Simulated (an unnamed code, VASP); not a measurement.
# Two plane-wave programs on CdF2

```xyz
3
Lattice="0.0000 2.5455 2.6496 2.5455 0.0000 2.6496 2.5455 2.5455 0.0000" Properties=species:S:1:pos:R:3 pbc="T T T"
Cd    0.0000    0.0000    0.0000
F     1.2728    1.2728    1.3248
F     3.8183    3.8183    3.9745
```

Alike in both runs: task single point; functional PBEsol; k mesh 8 × 8 × 8; occupations gaussian, width 0.05 eV; no spin polarisation.

|  | VASP | unnamed code |
| --- | --- | --- |
| version | VASP 6.6.1 | unnamed code |
| potentials or method | VASP PAW PBE potentials, release 64 (Cd, F) | scalar-relativistic, plane waves, PAW |
| plane-wave cutoff (eV) | 520 | 520 |
| valence electrons in the cell | 26 | 34 |

```csv
,VASP,unnamed code,unnamed code less VASP
gap on the k mesh at the Fermi level (eV),3.31,3.35,+0.042
least direct gap on the mesh (eV),3.54,3.59,+0.041
pressure (GPa),20.5,18.8,-1.68
"traceless stress, the component that is largest in VASP (GPa)",-3.04,-3.12,-0.082
```

VASP's potentials were made for PBE, not for PBEsol. VASP's potentials hold 26 valence electrons a cell and the unnamed code's 34, so a difference there can come from the potentials and not from the codes.

How long it took:

- unnamed code: 2.8 s of wall time on 1 thread of an Arm Neoverse V1, started by `dft run input.yaml --threads 1 --pin off --max-ram 2048MiB --backend cpu --events-out ev --progress --plain --runs-dir out`.

Each time is that of a single run on a shared host, so it is rough. A time includes anything else that the run computed. The unnamed code was a development build. These times show the scale of the cost.
